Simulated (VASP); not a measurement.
# KBr (Fm-3m) in VASP: settings compared

KBr is run at these levels: PBE, r2SCAN; tasks: single point.

Everything below comes from runs of VASP 6.6.1. Logs are shortened: lines on timing, memory, paths and dates and some standing lists are left out, and cuts for length are marked.

## 1. The cell of the first run

Symmetry: Fm-3m, No. 225, cubic system. The conventional cell has a = 6.605 Å, b = 6.605 Å, c = 6.605 Å, α = 90.00°, β = 90.00°, γ = 90.00°. Within 4.3 Å of K (site symmetry m-3m) lie 6 Br at 3.30 Å. Within 4.3 Å of Br (site symmetry m-3m) lie 6 K at 3.30 Å.

## 2. Single point, PBE

The input, INCAR:

```
SYSTEM = KBr
PREC     = Accurate       ! precision mode
ENCUT    = 520            ! plane-wave cutoff, eV
EDIFF    = 1E-7           ! SCF threshold, eV
ISMEAR   = 0              ! smearing method
SIGMA    = 0.01           ! smearing width, eV
LREAL    = .False.        ! projectors in reciprocal space
LASPH    = .True.         ! aspherical terms in the spheres
NELM     = 100            ! most SCF steps
ALGO     = Normal         ! electronic algorithm
ISIF     = 2              ! what is computed and relaxed
LWAVE    = .False.        ! write WAVECAR
LCHARG   = .True.         ! write CHGCAR
GGA      = PE             ! functional
LELF     = .True.         ! ELF
LVHAR    = .True.       
NBANDS   = 15             ! bands
```

The input, KPOINTS:

```
regular mesh
0
Gamma
  4 4 4
  0 0 0
```

The input, POSCAR:

```
KBr
1.0
    0.0000000000      3.3024865979      3.3024865979
    3.3024865979      0.0000000000      3.3024865979
    3.3024865979      3.3024865979      0.0000000000
K Br
1 1
Direct
    0.0000000000      0.0000000000      0.0000000000
    0.5000000000      0.5000000000      0.5000000000
```

Potentials or basis: VASP PAW PBE potentials, release 64 (K_sv, Br).

Launch:

```sh
> cat potpaw_PBE.64/K_sv/POTCAR potpaw_PBE.64/Br/POTCAR > POTCAR
> mpirun -np 1 vasp_std > vasp.out
```

OUTCAR:

```text
SYSTEM = KBr
   PREC = Accurate
   ENCUT = 520
   EDIFF = 1E-7
   ISMEAR = 0
   LREAL = .False.
   LASPH = .True.
   NELM = 100
   ISIF = 2
   GGA = PE

 ion  position               nearest neighbor table
   1  0.000  0.000  0.000-
   2  0.500  0.500  0.500-

  LATTYP: Found a face centered cubic cell.
 ALAT       =     6.6049731958

  Lattice vectors:

 A1 = (   0.0000000000,   3.3024865979,   3.3024865979)
 A2 = (   3.3024865979,   0.0000000000,   3.3024865979)
 A3 = (   3.3024865979,   3.3024865979,   0.0000000000)

Analysis of symmetry for initial positions (statically):
=====================================================================
 Subroutine PRICEL returns:
 Original cell was already a primitive cell.

 Routine SETGRP: Setting up the symmetry group for a
 face centered cubic supercell.

 Subroutine GETGRP returns: Found 48 space group operations
 (whereof 48 operations were pure point group operations)
 out of a pool of 48 trial point group operations.

The static configuration has the point symmetry O_h .

Analysis of symmetry for dynamics (positions and initial velocities):
=====================================================================
 Subroutine PRICEL returns:
 Original cell was already a primitive cell.

 Routine SETGRP: Setting up the symmetry group for a
 face centered cubic supercell.

 Subroutine GETGRP returns: Found 48 space group operations
 (whereof 48 operations were pure point group operations)
 out of a pool of 48 trial point group operations.

The dynamic configuration has the point symmetry O_h .

 Subroutine INISYM returns: Found 48 space group operations
 (whereof 48 operations are pure point group operations),
 and found     1 'primitive' translations

----------------------------------------------------------------------------------------

                                     Primitive cell

  volume of cell :      72.0366

  direct lattice vectors                    reciprocal lattice vectors
     0.000000000  3.302486598  3.302486598    -0.151401069  0.151401069  0.151401069
     3.302486598  0.000000000  3.302486598     0.151401069 -0.151401069  0.151401069
     3.302486598  3.302486598  0.000000000     0.151401069  0.151401069 -0.151401069

  length of vectors
     4.670421336  4.670421336  4.670421336     0.262234343  0.262234343  0.262234343

  position of ions in fractional coordinates (direct lattice)
     0.000000000  0.000000000  0.000000000
     0.500000000  0.500000000  0.500000000

  ion indices of the primitive-cell ions
   primitive index   ion index
                 1           1
                 2           2

----------------------------------------------------------------------------------------

 KPOINTS: regular mesh

Automatic generation of k-mesh.
 Grid dimensions read from file:
 generate k-points for:    4    4    4

 Generating k-lattice:

  Cartesian coordinates                     Fractional coordinates (reciprocal lattice)
    -0.037850267  0.037850267  0.037850267     0.250000000  0.000000000  0.000000000
     0.037850267 -0.037850267  0.037850267     0.000000000  0.250000000  0.000000000
     0.037850267  0.037850267 -0.037850267     0.000000000  0.000000000  0.250000000

  Length of vectors
     0.065558586  0.065558586  0.065558586

  Shift w.r.t. Gamma in fractional coordinates (k-lattice)
     0.000000000  0.000000000  0.000000000

 Subroutine IBZKPT returns following result:
 ===========================================

 Found      8 irreducible k-points:

 Following reciprocal coordinates:
            Coordinates               Weight
  0.000000  0.000000  0.000000      1.000000
  0.250000  0.000000  0.000000      8.000000
  0.500000  0.000000  0.000000      4.000000
  0.250000  0.250000  0.000000      6.000000
  0.500000  0.250000  0.000000     24.000000
 -0.250000  0.250000  0.000000     12.000000
  0.500000  0.500000  0.000000      3.000000
 -0.250000  0.500000  0.250000      6.000000
   k-points           NKPTS =      8   k-points in BZ     NKDIM =      8   number of bands    NBANDS=     15
   number of dos      NEDOS =    301   number of ions     NIONS =      2
   total plane-waves  NPLWV =  46656
   dimension x,y,z NGX =    36 NGY =   36 NGZ =   36
   dimension x,y,z NGXF=    72 NGYF=   72 NGZF=   72
   ions per type =               1   1
   NGX,Y,Z   is equivalent  to a cutoff of  12.81, 12.81, 12.81 a.u.
   NGXF,Y,Z  is equivalent  to a cutoff of  25.63, 25.63, 25.63 a.u.
 SYSTEM =  KBr
   PREC   = accura    normal or accurate (medium, high low for compatibility)
   ISTART =      0    job   : 0-new  1-cont  2-samecut
   ICHARG =      2    charge: 1-file 2-atom 10-const
   ISPIN  =      1    spin polarized calculation?
   LNONCOLLINEAR =      F non collinear calculations
   LSORBIT =      F    spin-orbit coupling
   LASPH  =      T    aspherical Exc in radial PAW
   ENCUT  =  520.0 eV  38.22 Ry    6.18 a.u.   8.68  8.68  8.68*2*pi/ulx,y,z
   NELM   =    100;   NELMIN=  2; NELMDL= -5     # of ELM steps
   EDIFF  = 0.1E-06   stopping-criterion for ELM
   LREAL  =      F    real-space projection
   EDIFFG = 0.1E-05   stopping-criterion for IOM
   NSW    =      0    number of steps for IOM
   IBRION =     -1    ionic relax: 0-MD 1-quasi-New 2-CG
   NFREE  =      0    steps in history (QN), initial steepest desc. (CG)
   ISIF   =      2    stress and relaxation
   ISYM   =      2    0-nonsym 1-usesym 2-fastsym
   POTIM  = 0.5000    time-step for ionic-motion
   TEBEG  =    0.0;   TEEND  =   0.0 temperature during run
   PSTRESS=    0.0 pullay stress
   NELECT =      16.0000    total number of electrons
   NUPDOWN=      -1.0000    fix difference up-down
   EMIN   =  10.00;   EMAX   =-10.00  energy-range for DOS
   EFERMI =   0.00;   METHOD = LEGACY
   ISMEAR =     0;   SIGMA  =   0.01  broadening in eV -4-tet -1-fermi 0-gaus
   EFERMI_NEDOS =   21; number of points for ismear=-14 and -15
   IALGO  =     38    algorithm
   IMIX   =      4    mixing-type and parameters
     AMIX     =   0.40;   BMIX     =  1.00
     AMIX_MAG =   1.60;   BMIX_MAG =  1.00
  volume/ion in A,a.u.               =      36.02       243.06
  Fermi-wavevector in a.u.,A,eV,Ry     =   0.991434  1.873538 13.373727  0.982941
  Thomas-Fermi vector in A             =   2.123175
   LORBIT       =      0    0 simple, 1 ext, 2 COOP (PROOUT), +10 PAW based schemes
   GGA     = PE    functional components
   LHFCALC =     F    Hartree Fock is set to
   AEXX    =    0.0000 exact exchange contribution
   IVDW    =     0    specifies the selected vdW correction
   LEPSILON=     F    determine dielectric tensor
   LRPA    =     F    only Hartree local field effects (RPA)
 non-spin polarized calculation
 Gauss-broadening in eV      SIGMA  =   0.01
  energy-cutoff  :      520.00
  volume of cell :       72.04
 maximum number of plane-waves:      1964
 NGX is ok and might be reduce to    36

 number of electron      15.9999997 magnetization

 Free energy of the ion-electron system (eV)
  ---------------------------------------------------
  ext. energy  EPLUGINS =         0.00000000
  ---------------------------------------------------
  free energy    TOTEN  =        -6.21542738 eV

  energy without entropy =       -6.21542738  energy(sigma->0) =       -6.21542738

 E-fermi :  -1.6948     XC(G=0):  -7.3613

 val. band max:       -1.7488639816   @ k =   0.0000   0.0000   0.0000
 cond. band min:       2.6786659538   @ k =   0.0000   0.0000   0.0000
 fundamental gap:      4.4275299354
 Fermi energy:        -1.6947524652

 k-point     1 :       0.0000    0.0000    0.0000
  band No.  band energies     occupation
      1     -29.5357      2.00000
      2     -14.0381      2.00000
      3     -13.0128      2.00000
      4     -13.0128      2.00000
      5     -13.0128      2.00000
      6      -1.7489      2.00000
      7      -1.7489      2.00000
      8      -1.7489      2.00000
      9       2.6787      0.00000
     10       5.8542      0.00000
     11       5.8542      0.00000
     12       5.8542      0.00000
     13       6.6760      0.00000
     14       6.6760      0.00000
     15       9.8476      0.00000

 k-point     2 :       0.2500    0.0000    0.0000
  band No.  band energies     occupation
      1     -29.5329      2.00000
      2     -14.1352      2.00000
      3     -13.0156      2.00000
      4     -13.0156      2.00000
      5     -12.8807      2.00000
      6      -2.4176      2.00000
      7      -1.9211      2.00000
      8      -1.9211      2.00000
      9       3.9293      0.00000
     10       5.7360      0.00000
     11       6.5555      0.00000
     12       6.5555      0.00000
     13       7.4440      0.00000
     14       7.4440      0.00000
     15      10.4561      0.00000

 k-point     3 :       0.5000    0.0000    0.0000
  band No.  band energies     occupation
      1     -29.5301      2.00000
      2     -14.2155      2.00000
      3     -13.0183      2.00000
      4     -13.0183      2.00000
      5     -12.7644      2.00000
      6      -2.9230      2.00000
      7      -2.0798      2.00000
      8      -2.0798      2.00000
      9       4.8366      0.00000
     10       6.4775      0.00000
     11       8.0076      0.00000
     12       8.0076      0.00000
     13       8.3193      0.00000
     14       8.3193      0.00000
     15       9.1700      0.00000

 k-point     4 :       0.2500    0.2500    0.0000
  band No.  band energies     occupation
      1     -29.5320      2.00000
      2     -14.0854      2.00000
      3     -13.0304      2.00000
      4     -13.0304      2.00000
      5     -12.9260      2.00000
      6      -2.4522      2.00000
      7      -1.9104      2.00000
      8      -1.9104      2.00000
      9       4.1425      0.00000
     10       4.7830      0.00000
     11       7.0937      0.00000
     12       7.2982      0.00000
     13       7.2982      0.00000
     14       7.8610      0.00000
     15       9.9346      0.00000

 k-point     5 :       0.5000    0.2500    0.0000
  band No.  band energies     occupation
      1     -29.5293      2.00000
      2     -14.0954      2.00000
      3     -13.0523      2.00000
      4     -13.0334      2.00000
      5     -12.8975      2.00000
      6      -2.6303      2.00000
      7      -2.2095      2.00000
      8      -2.0570      2.00000
      9       4.9047      0.00000
     10       5.8136      0.00000
     11       7.1913      0.00000
     12       7.8906      0.00000
     13       7.9927      0.00000
     14       8.4600      0.00000
     15       9.1645      0.00000

 k-point     6 :      -0.2500    0.2500    0.0000
  band No.  band energies     occupation
      1     -29.5302      2.00000
      2     -14.1433      2.00000
      3     -13.0527      2.00000
      4     -13.0185      2.00000
      5     -12.8382      2.00000
      6      -2.6597      2.00000
      7      -2.1503      2.00000
      8      -2.0679      2.00000
      9       5.1336      0.00000
     10       5.7133      0.00000
     11       7.0722      0.00000
     12       7.1893      0.00000
     13       7.8711      0.00000
     14       8.9194      0.00000
     15       9.2323      0.00000

 k-point     7 :       0.5000    0.5000    0.0000
  band No.  band energies     occupation
      1     -29.5285      2.00000
      2     -13.9407      2.00000
      3     -13.1023      2.00000
      4     -13.0484      2.00000
      5     -13.0484      2.00000
      6      -2.5599      2.00000
      7      -2.0337      2.00000
      8      -2.0337      2.00000
      9       4.1181      0.00000
     10       5.4412      0.00000
     11       7.6139      0.00000
     12       7.7478      0.00000
     13       7.9153      0.00000
     14       9.0171      0.00000
     15       9.0171      0.00000

 k-point     8 :      -0.2500    0.5000    0.2500
  band No.  band energies     occupation
      1     -29.5285      2.00000
      2     -14.0374      2.00000
      3     -13.0752      2.00000
      4     -13.0752      2.00000
      5     -12.9168      2.00000
      6      -2.3343      2.00000
      7      -2.3343      2.00000
      8      -2.2832      2.00000
      9       5.6353      0.00000
     10       5.6353      0.00000
     11       6.5000      0.00000
     12       7.2444      0.00000
     13       8.9375      0.00000
     14       9.0417      0.00000
     15       9.2630      0.00000

------------------------ aborting loop because EDIFF is reached ----------------------------------------

  FORCE on cell =-STRESS in cart. coord.  units (eV):
  Direction    XX          YY          ZZ          XY          YZ          ZX
  --------------------------------------------------------------------------------------
  -------------------------------------------------------------------------------------
  Total        0.3237678      0.3237678      0.3237678     -0.0000000      0.0000000     -0.0000000
  in kB        7.2009713      7.2009713      7.2009713     -0.0000000      0.0000000     -0.0000000
  external PRESSURE =       7.2009713 kB  Pullay stress =       0.0000000 kB

 VOLUME and BASIS-vectors are now :
 -----------------------------------------------------------------------------
  energy-cutoff  :      520.00
  volume of cell :       72.04
      direct lattice vectors                 reciprocal lattice vectors
     0.000000000  3.302486598  3.302486598    -0.151401069  0.151401069  0.151401069
     3.302486598  0.000000000  3.302486598     0.151401069 -0.151401069  0.151401069
     3.302486598  3.302486598  0.000000000     0.151401069  0.151401069 -0.151401069

 POSITION                                       TOTAL-FORCE (eV/Angst)
 -----------------------------------------------------------------------------------
      0.00000      0.00000      0.00000         0.000000      0.000000      0.000000
      3.30249      3.30249      3.30249        -0.000000     -0.000000     -0.000000
 -----------------------------------------------------------------------------------
    total drift:                                0.000000      0.000000      0.000000

  FREE ENERGIE OF THE ION-ELECTRON SYSTEM (eV)
  ---------------------------------------------------
  free  energy   TOTEN  =        -6.2154273803 eV

  energy  without entropy=       -6.2154273803  energy(sigma->0) =       -6.21542738
```

It took 12 s on 1 thread of Intel Xeon Platinum 8488C (Sapphire Rapids), shared host; peak memory 0.2 GiB.

Results:

```
Free energy            : -6.2154 eV
Pressure               : 0.7 GPa
Band gap on the k mesh : 4.43 eV
```

Levels at points of the mesh, in eV from the valence-band top:
```tsv
k point	band 5	band 6	band 7	band 8	band 9	band 10	band 11	band 12
(0.00, 0.00, 0.00)	-11.26	0.00	0.00	0.00	4.43	7.60	7.60	7.60
(0.50, 0.00, 0.00)	-11.02	-1.17	-0.33	-0.33	6.59	8.23	9.76	9.76
(0.50, 0.50, 0.00)	-11.30	-0.81	-0.28	-0.28	5.87	7.19	9.36	9.50
```

## 3. Single point, PBE

The input, INCAR:

```
  PREC = Accurate
  ENCUT = 520
  EDIFF = 1E-7
  ISMEAR = 0
  SIGMA = 0.01
  LREAL = False
  LASPH = True
  NELM = 100
  ALGO = Normal
  ISIF = 2
  LWAVE = False
  LCHARG = True
  GGA = PE
  LELF = True
  LVHAR = True
  NBANDS = 15
```

The input, KPOINTS:

```
regular mesh
0
Gamma
  4 4 4
```

POSCAR is that of step 2.

Potentials or basis: VASP PAW PBE potentials, release 64 (K_sv, Br).

Launch:

```sh
> cat potpaw_PBE.64/K_sv/POTCAR potpaw_PBE.64/Br/POTCAR > POTCAR
> mpirun -np 1 vasp_std > vasp.out
```

Run time: 14 s. Hardware: 1 thread of Intel Xeon Platinum 8488C (Sapphire Rapids), shared host; peak memory 0.2 GiB.

The run converged. Its results:

- Free energy: -6.2154 eV
- Pressure: 0.7 GPa
- Band gap on the k mesh: 4.43 eV

Levels at points of the mesh, in eV from the valence-band top:
| k point | band 6 | band 7 | band 8 | band 9 | band 10 | band 11 |
| --- | --- | --- | --- | --- | --- | --- |
| (0.00, 0.00, 0.00) | 0.00 | 0.00 | 0.00 | 4.43 | 7.60 | 7.60 |
| (0.50, 0.00, 0.00) | -1.17 | -0.33 | -0.33 | 6.59 | 8.23 | 9.76 |
| (0.50, 0.50, 0.00) | -0.81 | -0.28 | -0.28 | 5.87 | 7.19 | 9.36 |

(Part 1 of 2 ends here.)
